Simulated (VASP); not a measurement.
# Mn (P6_3/mmc) in VASP: single point with PBE

Aim: the single point of Mn with PBE.

All numbers are computed with VASP 6.6.1; they aren't measurements. Logs are shortened: lines on timing, memory, paths and dates and some standing lists are left out, and cuts for length are marked.

## Step 1: The cell of the first run

The structure is hexagonal, space group P6_3/mmc (No. 194). The conventional cell has a = 2.463 Å, b = 2.463 Å, c = 4.645 Å, α = 90.00°, β = 90.00°, γ = 120.00°. Within 3.3 Å of Mn (site symmetry -6m2) lie 12 Mn at 2.46 to 2.72 Å.

This isn't the form of Mn at room conditions, which is a 58-atom cubic cell.

## Step 2: Single point, PBE

The input, POSCAR:

```
Mn
1.0
    1.2314460000      2.1329270000      0.0000000000
   -1.2314460000      2.1329270000      0.0000000000
    0.0000000000      0.0000000000      4.6447100000
Mn
2
Direct
    0.3333300000      0.3333400000      0.2500000000
    0.6666600000      0.6666700000      0.7500000000
```

The input, INCAR.step1:

```
PREC = Accurate
ENCUT = 520
EDIFF = 1E-6
ISMEAR = -5
SIGMA = 0.1
LREAL = F
LASPH = T
NELM = 100
ALGO = Normal
ISIF = 2
LWAVE = F
LCHARG = T
LMAXMIX = 4
GGA = PE
NBANDS = 20
```

The input, KPOINTS.step1:

```
Automatic mesh
0
Gamma
  12 12 6
```

The input, INCAR.step2:

```
PREC = Accurate
ENCUT = 520
EDIFF = 1E-6
ISMEAR = -5
SIGMA = 0.1
LREAL = F
LASPH = T
NELM = 100
ALGO = Normal
ISIF = 2
LWAVE = F
LCHARG = F
LMAXMIX = 4
GGA = PE
LORBIT = 10
NEDOS = 2001
ICHARG = 11
```

The input, KPOINTS.step2:

```
Automatic mesh
0
Gamma
  18 18 9
```

Potentials or basis: VASP PAW PBE potentials, release 64 (Mn_pv).

The run is started by

```console
$ cat potpaw_PBE.64/Mn_pv/POTCAR > POTCAR
$ cp INCAR.step1 INCAR
$ cp KPOINTS.step1 KPOINTS
$ mpirun -np 1 vasp_std > vasp.out
$ cp INCAR.step2 INCAR
$ cp KPOINTS.step2 KPOINTS
$ mpirun -np 1 vasp_std > vasp.out
```

OUTCAR:

```text
PREC = Accurate
   ENCUT = 520
   EDIFF = 1E-6
   ISMEAR = -5
   LREAL = F
   LASPH = T
   NELM = 100
   ISIF = 2
   GGA = PE
   LORBIT = 10
   ICHARG = 11

 ion  position               nearest neighbor table
   1  0.333  0.333  0.250-   2 2.72   2 2.72   2 2.72   2 2.72   2 2.72   2 2.72
   2  0.667  0.667  0.750-   1 2.72   1 2.72   1 2.72   1 2.72   1 2.72   1 2.72

  LATTYP: Found a hexagonal cell.
 ALAT       =     2.4628919664
 C/A-ratio  =     1.8858764669

  Lattice vectors:

 A1 = (   1.2314460000,  -2.1329270000,   0.0000000000)
 A2 = (   1.2314460000,   2.1329270000,   0.0000000000)
 A3 = (   0.0000000000,   0.0000000000,   4.6447100000)

Analysis of symmetry for initial positions (statically):
=====================================================================
 Subroutine PRICEL returns:
 Original cell was already a primitive cell.

 Routine SETGRP: Setting up the symmetry group for a
 hexagonal supercell.

 Subroutine GETGRP returns: Found  8 space group operations
 (whereof  2 operations were pure point group operations)
 out of a pool of 24 trial point group operations.

The static configuration has the point symmetry C_2 .
 The point group associated with its full space group is D_2h.

Analysis of symmetry for dynamics (positions and initial velocities):
=====================================================================
 Subroutine PRICEL returns:
 Original cell was already a primitive cell.

 Routine SETGRP: Setting up the symmetry group for a
 hexagonal supercell.

 Subroutine GETGRP returns: Found  8 space group operations
 (whereof  2 operations were pure point group operations)
 out of a pool of 24 trial point group operations.

The dynamic configuration has the point symmetry C_2 .
 The point group associated with its full space group is D_2h.

 Subroutine INISYM returns: Found  8 space group operations
 (whereof  2 operations are pure point group operations),
 and found     1 'primitive' translations

----------------------------------------------------------------------------------------

                                     Primitive cell

  volume of cell :      24.3994

  direct lattice vectors                    reciprocal lattice vectors
[... 84 lines left out ...]
   LNONCOLLINEAR =      F non collinear calculations
   LSORBIT =      F    spin-orbit coupling
   LASPH  =      T    aspherical Exc in radial PAW
   ENCUT  =  520.0 eV  38.22 Ry    6.18 a.u.   4.58  4.58  8.64*2*pi/ulx,y,z
   NELM   =    100;   NELMIN=  2; NELMDL=  0     # of ELM steps
   EDIFF  = 0.1E-05   stopping-criterion for ELM
   LREAL  =      F    real-space projection
   EDIFFG = 0.1E-04   stopping-criterion for IOM
   NSW    =      0    number of steps for IOM
   IBRION =     -1    ionic relax: 0-MD 1-quasi-New 2-CG
   NFREE  =      0    steps in history (QN), initial steepest desc. (CG)
   ISIF   =      2    stress and relaxation
   ISYM   =      2    0-nonsym 1-usesym 2-fastsym
   POTIM  = 0.5000    time-step for ionic-motion
   TEBEG  =    0.0;   TEEND  =   0.0 temperature during run
   PSTRESS=    0.0 pullay stress
   NELECT =      26.0000    total number of electrons
   NUPDOWN=      -1.0000    fix difference up-down
   EMIN   =  10.00;   EMAX   =-10.00  energy-range for DOS
   EFERMI =   0.00;   METHOD = LEGACY
   ISMEAR =    -5;   SIGMA  =   0.10  broadening in eV -4-tet -1-fermi 0-gaus
   EFERMI_NEDOS =   21; number of points for ismear=-14 and -15
   IALGO  =     38    algorithm
   IMIX   =      4    mixing-type and parameters
     AMIX     =   0.40;   BMIX     =  1.00
     AMIX_MAG =   1.60;   BMIX_MAG =  1.00
  volume/ion in A,a.u.               =      12.20        82.33
  Fermi-wavevector in a.u.,A,eV,Ry     =   1.672140  3.159886 38.042598  2.796052
  Thomas-Fermi vector in A             =   2.757339
   LORBIT       =     10    0 simple, 1 ext, 2 COOP (PROOUT), +10 PAW based schemes
   GGA     = PE    functional components
   LHFCALC =     F    Hartree Fock is set to
   AEXX    =    0.0000 exact exchange contribution
   IVDW    =     0    specifies the selected vdW correction
   LEPSILON=     F    determine dielectric tensor
   LRPA    =     F    only Hartree local field effects (RPA)
 non-spin polarized calculation
 Fermi weights with tetrahedron method with Bloechl corrections
  energy-cutoff  :      520.00
  volume of cell :       24.40
 maximum number of plane-waves:       669

 number of electron      26.0000007 magnetization

 Free energy of the ion-electron system (eV)
  ---------------------------------------------------
  ext. energy  EPLUGINS =         0.00000000
  ---------------------------------------------------
  free energy    TOTEN  =       -17.30925745 eV

  energy without entropy =      -17.30925745  energy(sigma->0) =      -17.30925745

 E-fermi :   8.8427     XC(G=0): -13.2523

 val. band max:        8.9403744697   @ k =   0.4444  -0.4444   0.3333
 cond. band min:       8.7759359806   @ k =   0.1667   0.1667   0.0000
 fundamental gap:     -0.1644384891
 Fermi energy:         8.8426507878

 k-point     1 :       0.0000    0.0000    0.0000
  band No.  band energies     occupation
      1     -39.4165      2.00000
      2     -39.0906      2.00000
      3     -38.8364      2.00000
      4     -38.8364      2.00000
      5     -38.8089      2.00000
      6     -38.8089      2.00000
[... 457 lines left out ...]
      4     -38.9319      2.00000
      5     -38.8662      2.00000
      6     -38.8368      2.00000
[... 9 lines left out ...]
     16       9.1417      0.00000
     17      10.0327      0.00000

 [... further k-points ...]
[... 5 lines left out ...]
  --------------------------------------------------------------------------------------
  -------------------------------------------------------------------------------------
  Total       -1.3973028     -1.3971447     -6.7560595      0.0000000      0.0000000      0.0000000
  in kB      -91.7531848    -91.7428029   -443.6332475      0.0000000      0.0000000      0.0000000
  external PRESSURE =    -209.0430784 kB  Pullay stress =       0.0000000 kB

 VOLUME and BASIS-vectors are now :
 -----------------------------------------------------------------------------
  energy-cutoff  :      520.00
  volume of cell :       24.40
      direct lattice vectors                 reciprocal lattice vectors
     1.231446000  2.132927000  0.000000000     0.406026736  0.234419650  0.000000000
    -1.231446000  2.132927000  0.000000000    -0.406026736  0.234419650  0.000000000
     0.000000000  0.000000000  4.644710000     0.000000000  0.000000000  0.215298695

 POSITION                                       TOTAL-FORCE (eV/Angst)
 -----------------------------------------------------------------------------------
     -0.00001      1.42196      1.16118         0.000000      0.000272     -0.000000
     -0.00001      2.84390      3.48353         0.000000     -0.000272      0.000000
 -----------------------------------------------------------------------------------
    total drift:                               -0.000000      0.000000      0.000000

  FREE ENERGIE OF THE ION-ELECTRON SYSTEM (eV)
  ---------------------------------------------------
  free  energy   TOTEN  =       -17.3092574544 eV

  energy  without entropy=      -17.3092574544  energy(sigma->0) =      -17.30925745

 total charge

# of ion       s       p       d       tot
------------------------------------------
    1        0.385   6.329   5.074  11.788
    2        0.385   6.329   5.074  11.788
--------------------------------------------------
tot          0.769  12.659  10.148  23.576
```

It took 2.2 min on 1 thread of Intel Xeon 8259CL, shared host; peak memory 0.27 GiB.

Results:

| Quantity | Value |
| --- | --- |
| Valence electrons inside the program's atomic spheres | Mn 11.79 |

Caveat: the run has no spin polarisation; tetrahedron occupations give inexact forces and stress in metals. Spin polarisation is off, so any magnetic state and its effect on volume and gap are missing.
